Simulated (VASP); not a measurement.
# H16C13S10 in VASP: single point with PBE+D3(BJ)

Aim: the single point of H16C13S10 with PBE+D3(BJ).

All numbers are computed with VASP 6.6.1; they aren't measurements. Logs are shortened: lines on timing, memory, paths and dates and some standing lists are left out, and cuts for length are marked.

### Step 1. The cell of the first run

The cell holds a disordered packing, 39 atoms: a = 8.717 Å, b = 8.717 Å, c = 8.717 Å, α = 90.00°, β = 90.00°, γ = 90.00°.

### Step 2. Single point, PBE+D3(BJ)

File INCAR:

```
ALGO     = Normal         # electronic algorithm
EDIFF    = 1E-6           # SCF threshold, eV
ENCUT    = 520            # plane-wave cutoff, eV
GGA      = PE             # functional
GGA_COMPAT= False        
ISIF     = 2              # what is computed and relaxed
ISMEAR   = -1             # smearing method
IVDW     = 12             # dispersion correction
LASPH    = True           # aspherical terms in the spheres
LCHARG   = False          # write CHGCAR
LREAL    = Auto         
LWAVE    = False          # write WAVECAR
NBANDS   = 89             # bands
NELM     = 120            # most SCF steps
PREC     = Accurate       # precision mode
SIGMA    = 0.05           # smearing width, eV
```

File KPOINTS:

```
k-points
0
Gamma
  1 1 1
```

File POSCAR:

```
H16C13S10
1.0
    8.7171280000      0.0000000000      0.0000000000
    0.0000000000      8.7171280000      0.0000000000
    0.0000000000      0.0000000000      8.7171280000
C H S
13 16 10
Direct
    0.3133830317      0.9148425949      0.7205698941
    0.2365457981      1.0178008170      0.6311711839
   -0.1002279650      0.3607380780      0.1503476833
    0.0518519402      0.3485092797      0.1698036326
   -0.0304572790      0.8225300810      0.9054931854
   -0.0058390791      0.9658341601      0.9506686147
    0.6461646542      0.7530347151      0.1403329170
    0.5738013713      0.7452110374      0.0075254143
    0.5106039512      0.1947086242      0.2167686421
    0.1643775335      0.4190485674      0.7178855238
    0.7954913591      0.0356195297      0.6015972233
    0.2499447066      0.6664121486      0.3584093293
    0.6855468911      0.5554925888      0.6682705588
    0.3125111849      0.9288150868      0.8406782601
    0.3638124850      0.8210043491      0.6665383369
    0.1804149256      1.1114669878      0.7020660933
    0.2411688804      1.0234334060      0.4984325113
   -0.1299854723      0.3697203941      0.0342658729
   -0.1792333438      0.3685388123      0.2454478126
    0.1431778907      0.3756512466      0.0861178131
    0.1073174559      0.3302349122      0.2779585203
   -0.0069518309      0.7878282847      0.7884706981
   -0.0830778210      0.7261910115      0.9703195823
    0.0629106284      1.0417536602      0.8829743007
   -0.0579778110      1.0099886109      1.0512636731
    0.7642195916      0.7716532326      0.1469635412
    0.5834261009      0.7531379601      0.2539712621
    0.6328231041      0.7578757591     -0.1017422252
    0.4460414026      0.7443506623      0.0030858787
    0.4780129419      0.1978289180      0.3954284026
    0.5022640484      0.1727289080      0.0401049520
    0.2999726515      0.4246696848      0.8357110278
    0.0339905529      0.3741140431      0.6083196209
    0.6891604666      0.0630253450      0.7336475959
    0.9110798878      0.0233104298      0.4670689704
    0.1243184682      0.7673513570      0.2962214160
    0.3930881823      0.5627082681      0.4035388720
    0.6803846404      0.4227080295      0.7912124268
    0.7069415523      0.6916154036      0.5512595433
```

Potentials or basis: VASP PAW PBE potentials, release 64 (C, H, S).

Started as:

```
> cat potpaw_PBE.64/C/POTCAR potpaw_PBE.64/H/POTCAR potpaw_PBE.64/S/POTCAR > POTCAR
> mpirun -np 1 vasp_gam > vasp.out
```

OUTCAR:

```text
EDIFF = 1E-6
   ENCUT = 520
   GGA = PE
   ISIF = 2
   ISMEAR = -1
   IVDW = 12
   LASPH = True
   LREAL = Auto
   NELM = 120
   PREC = Accurate
 IVDW          = 12

 ion  position               nearest neighbor table
   1  0.313  0.915  0.721-  15 1.04  14 1.05   2 1.36
   2  0.237  0.018  0.631-  16 1.13  17 1.16   1 1.36
   3  0.900  0.361  0.150-  18 1.05  19 1.08   4 1.34
   4  0.052  0.349  0.170-  21 1.07  20 1.11   3 1.34
   5  0.970  0.823  0.905-  22 1.08  23 1.11   6 1.33
   6  0.994  0.966  0.951-  25 1.06  24 1.07   5 1.33
   7  0.646  0.753  0.140-  26 1.04  27 1.13   8 1.32
   8  0.574  0.745  0.008-  28 1.09  29 1.11   7 1.32
   9  0.511  0.195  0.217-  31 1.55  30 1.58
  10  0.164  0.419  0.718-  33 1.54  32 1.57
  11  0.795  0.036  0.602-  34 1.50  35 1.55
  12  0.250  0.666  0.358-  36 1.51  37 1.59
  13  0.686  0.555  0.668-  39 1.58  38 1.58
  14  0.313  0.929  0.841-   1 1.05
  15  0.364  0.821  0.667-   1 1.04
  16  0.180  0.111  0.702-   2 1.13
  17  0.241  0.023  0.498-   2 1.16
  18  0.870  0.370  0.034-   3 1.05
  19  0.821  0.369  0.245-   3 1.08
[... 18 lines left out ...]
  38  0.680  0.423  0.791-  13 1.58
  39  0.707  0.692  0.551-  13 1.58

  LATTYP: Found a simple cubic cell.
 ALAT       =     8.7171280000

  Lattice vectors:

 A1 = (   8.7171280000,   0.0000000000,   0.0000000000)
 A2 = (   0.0000000000,   8.7171280000,   0.0000000000)
 A3 = (   0.0000000000,   0.0000000000,   8.7171280000)

Analysis of symmetry for initial positions (statically):
=====================================================================
 Subroutine PRICEL returns:
 Original cell was already a primitive cell.

 Routine SETGRP: Setting up the symmetry group for a
 simple cubic supercell.

 Subroutine GETGRP returns: Found  1 space group operations
 (whereof  1 operations were pure point group operations)
 out of a pool of 48 trial point group operations.

The static configuration has the point symmetry C_1 .

Analysis of symmetry for dynamics (positions and initial velocities):
=====================================================================
 Subroutine PRICEL returns:
 Original cell was already a primitive cell.

 Routine SETGRP: Setting up the symmetry group for a
 simple cubic supercell.

 Subroutine GETGRP returns: Found  1 space group operations
 (whereof  1 operations were pure point group operations)
 out of a pool of 48 trial point group operations.

The dynamic configuration has the point symmetry C_1 .

 Subroutine INISYM returns: Found  1 space group operations
 (whereof  1 operations are pure point group operations),
 and found     1 'primitive' translations

----------------------------------------------------------------------------------------

                                     Primitive cell

  volume of cell :     662.3999

  direct lattice vectors                    reciprocal lattice vectors
     8.717128000  0.000000000  0.000000000     0.114716682  0.000000000  0.000000000
     0.000000000  8.717128000  0.000000000     0.000000000  0.114716682  0.000000000
     0.000000000  0.000000000  8.717128000     0.000000000  0.000000000  0.114716682

  length of vectors
     8.717128000  8.717128000  8.717128000     0.114716682  0.114716682  0.114716682

  position of ions in fractional coordinates (direct lattice)
     0.313383032  0.914842595  0.720569894
     0.236545798  0.017800817  0.631171184
     0.899772035  0.360738078  0.150347683
     0.051851940  0.348509280  0.169803633
     0.969542721  0.822530081  0.905493185
     0.994160921  0.965834160  0.950668615
[... 31 lines left out ...]
     0.680384640  0.422708030  0.791212427
     0.706941552  0.691615404  0.551259543

  ion indices of the primitive-cell ions
   primitive index   ion index
                 1           1
                 2           2
                 3           3
                 4           4
                 5           5
                 6           6
[... 31 lines left out ...]
                38          38
                39          39

----------------------------------------------------------------------------------------

 KPOINTS: k-points

Automatic generation of k-mesh.
 Grid dimensions read from file:
 generate k-points for:    1    1    1

 Generating k-lattice:

  Cartesian coordinates                     Fractional coordinates (reciprocal lattice)
     0.114716682  0.000000000  0.000000000     1.000000000  0.000000000  0.000000000
     0.000000000  0.114716682  0.000000000     0.000000000  1.000000000  0.000000000
     0.000000000  0.000000000  0.114716682     0.000000000  0.000000000  1.000000000

  Length of vectors
     0.114716682  0.114716682  0.114716682

  Shift w.r.t. Gamma in fractional coordinates (k-lattice)
     0.000000000  0.000000000  0.000000000

 Subroutine IBZKPT returns following result:
 ===========================================

 Found      1 irreducible k-points:

 Following reciprocal coordinates:
            Coordinates               Weight
  0.000000  0.000000  0.000000      1.000000
   k-points           NKPTS =      1   k-points in BZ     NKDIM =      1   number of bands    NBANDS=     89
   number of dos      NEDOS =    301   number of ions     NIONS =     39
   total plane-waves  NPLWV = 343000
   dimension x,y,z NGX =    70 NGY =   70 NGZ =   70
   dimension x,y,z NGXF=   140 NGYF=  140 NGZF=  140
   ions per type =              13  16  10
   NGX,Y,Z   is equivalent  to a cutoff of  13.35, 13.35, 13.35 a.u.
   NGXF,Y,Z  is equivalent  to a cutoff of  26.70, 26.70, 26.70 a.u.
 SYSTEM =  unknown system
   PREC   = accura    normal or accurate (medium, high low for compatibility)
   ISTART =      0    job   : 0-new  1-cont  2-samecut
   ICHARG =      2    charge: 1-file 2-atom 10-const
   ISPIN  =      1    spin polarized calculation?
   LNONCOLLINEAR =      F non collinear calculations
   LSORBIT =      F    spin-orbit coupling
   LASPH  =      T    aspherical Exc in radial PAW
   ENCUT  =  520.0 eV  38.22 Ry    6.18 a.u.  16.21 16.21 16.21*2*pi/ulx,y,z
   NELM   =    120;   NELMIN=  2; NELMDL= -5     # of ELM steps
   EDIFF  = 0.1E-05   stopping-criterion for ELM
   LREAL  =      T    real-space projection
   EDIFFG = 0.1E-04   stopping-criterion for IOM
   NSW    =      0    number of steps for IOM
   IBRION =     -1    ionic relax: 0-MD 1-quasi-New 2-CG
   NFREE  =      0    steps in history (QN), initial steepest desc. (CG)
   ISIF   =      2    stress and relaxation
   ISYM   =      2    0-nonsym 1-usesym 2-fastsym
   POTIM  = 0.5000    time-step for ionic-motion
   TEBEG  =    0.0;   TEEND  =   0.0 temperature during run
   PSTRESS=    0.0 pullay stress
   NELECT =     128.0000    total number of electrons
   NUPDOWN=      -1.0000    fix difference up-down
   EMIN   =  10.00;   EMAX   =-10.00  energy-range for DOS
   EFERMI =   0.00;   METHOD = LEGACY
   ISMEAR =    -1;   SIGMA  =   0.05  broadening in eV -4-tet -1-fermi 0-gaus
   EFERMI_NEDOS =   21; number of points for ismear=-14 and -15
   IALGO  =     38    algorithm
   IMIX   =      4    mixing-type and parameters
     AMIX     =   0.40;   BMIX     =  1.00
     AMIX_MAG =   1.60;   BMIX_MAG =  1.00
  volume/ion in A,a.u.               =      16.98       114.62
  Fermi-wavevector in a.u.,A,eV,Ry     =   0.946465  1.788560 12.188054  0.895797
  Thomas-Fermi vector in A             =   2.074466
   LORBIT       =      0    0 simple, 1 ext, 2 COOP (PROOUT), +10 PAW based schemes
   GGA     = PE    functional components
   LHFCALC =     F    Hartree Fock is set to
   AEXX    =    0.0000 exact exchange contribution
   IVDW    =    12    specifies the selected vdW correction
   LEPSILON=     F    determine dielectric tensor
   LRPA    =     F    only Hartree local field effects (RPA)
 non-spin polarized calculation
  energy-cutoff  :      520.00
  volume of cell :      662.40
 maximum number of plane-waves:      8923
 NGX is ok and might be reduce to    70

 number of electron     128.0000000 magnetization

 Free energy of the ion-electron system (eV)
  ---------------------------------------------------
  ext. energy  EPLUGINS =         0.00000000
  ---------------------------------------------------
  free energy    TOTEN  =      -209.10420061 eV

  energy without entropy =     -209.10420061  energy(sigma->0) =     -209.10420061

 E-fermi :  -0.1296     XC(G=0):  -7.0767

 val. band max:       -1.3611971310   @ k =   0.0000   0.0000   0.0000
 cond. band min:       1.5392205489   @ k =   0.0000   0.0000   0.0000
 fundamental gap:      2.9004176799
 Fermi energy:        -0.1295955784

 k-point     1 :       0.0000    0.0000    0.0000
  band No.  band energies     occupation
      1     -16.8375      2.00000
      2     -16.5824      2.00000
      3     -16.5189      2.00000
      4     -16.5136      2.00000
      5     -16.4206      2.00000
      6     -14.5572      2.00000
[... 68 lines left out ...]
     75       3.3325      0.00000
     76       3.5636      0.00000
 [bands above 76 left out]

------------------------ aborting loop because EDIFF is reached ----------------------------------------

 Edisp (eV)   -3.39959

 E8    (eV) :    -1.0126

  FORCE on cell =-STRESS in cart. coord.  units (eV):
  Direction    XX          YY          ZZ          XY          YZ          ZX
  --------------------------------------------------------------------------------------
  -------------------------------------------------------------------------------------
  Total       6.47165     0.97418     4.18176    -2.06867     2.49549    -0.07087
  in kB      15.65327     2.35629    10.11461    -5.00358     6.03595    -0.17142
  external pressure =        9.37 kB  Pullay stress =        0.00 kB

 VOLUME and BASIS-vectors are now :
 -----------------------------------------------------------------------------
  energy-cutoff  :      520.00
  volume of cell :      662.40
      direct lattice vectors                 reciprocal lattice vectors
     8.717128000  0.000000000  0.000000000     0.114716682  0.000000000  0.000000000
     0.000000000  8.717128000  0.000000000     0.000000000  0.114716682  0.000000000
     0.000000000  0.000000000  8.717128000     0.000000000  0.000000000  0.114716682

 POSITION                                       TOTAL-FORCE (eV/Angst)
 -----------------------------------------------------------------------------------
      2.73180      7.97480      6.28130        -1.551600      1.965156     -2.155905
      2.06200      0.15517      5.50200         0.585274      0.450299      0.607029
      7.84343      3.14460      1.31060         1.979737     -0.076625      0.629804
      0.45200      3.03800      1.48020         0.424167      0.537060      0.234233
      8.45163      7.17010      7.89330        -0.354958     -1.100600     -0.283428
      8.66623      8.41930      8.28710        -0.185621     -0.777313     -0.054097
[... 31 lines left out ...]
      5.93100      3.68480      6.89710        -0.124999      0.703748     -0.879501
      6.16250      6.02890      4.80540        -0.121000     -0.717788      0.785639
 -----------------------------------------------------------------------------------
    total drift:                                0.011818      0.005606     -0.037539

  FREE ENERGIE OF THE ION-ELECTRON SYSTEM (eV)
  ---------------------------------------------------
  free  energy   TOTEN  =      -212.5037879776 eV

  energy  without entropy=     -212.5037879775  energy(sigma->0) =     -212.50378798
```

It took 2.6 min on 1 thread of Intel Xeon (Emerald Rapids), shared host; peak memory 0.64 GiB.

What came out:

- Free energy: -212.5038 eV
- Pressure: 0.9 GPa
- Largest force: 3.843 eV/Å
- Band gap on the k mesh: 2.90 eV
- Dispersion energy per atom: -0.087 eV

Forces in eV/Å, atoms in the order of the input:
```
C   -1.552  1.965 -2.156
C    0.585  0.450  0.607
C    1.980 -0.077  0.630
C    0.424  0.537  0.234
C   -0.355 -1.101 -0.283
C   -0.186 -0.777 -0.054
C   -1.798  0.134  1.503
C   -1.300  0.451 -0.371
C   -1.094 -0.406  1.207
C    0.992 -0.612  0.899
C    1.574 -0.018 -2.022
C    3.089 -2.154  0.766
C    0.492  0.014  0.157
H   -0.006 -0.147  1.266
H    1.142 -1.569 -0.452
H    0.407 -0.545 -1.386
H   -0.259 -0.214  2.053
H   -1.220  0.488 -1.335
H   -0.379 -0.410  0.033
H   -0.729 -0.540 -0.463
H   -0.040 -0.012  1.071
H    0.716 -0.097 -0.243
H   -0.072  0.879  0.002
H   -0.012  0.579 -0.466
H   -0.013  0.405  1.196
H    1.802  0.060  0.138
H    0.498 -0.124 -1.115
H    0.078 -0.109 -0.050
H    0.694 -0.288 -0.037
S    0.762  0.072 -0.986
S    0.314  0.141 -0.102
S   -0.260  0.579 -0.237
S   -0.864  0.369 -0.740
S   -1.983  0.130  2.273
S    0.172 -0.138 -0.483
S   -1.945  1.389 -0.816
S   -1.410  0.708 -0.140
S   -0.125  0.704 -0.880
S   -0.121 -0.718  0.786
```

Levels at points of the mesh, in eV from the valence-band top:
| k point | band 62 | band 63 | band 64 | band 65 | band 66 | band 67 |
| --- | --- | --- | --- | --- | --- | --- |
| (0.00, 0.00, 0.00) | -0.26 | -0.08 | 0.00 | 2.90 | 2.91 | 3.03 |

Caveat: the k points lie up to 0.72 Å⁻¹ apart; the atoms stand as in a frame of molecular dynamics.
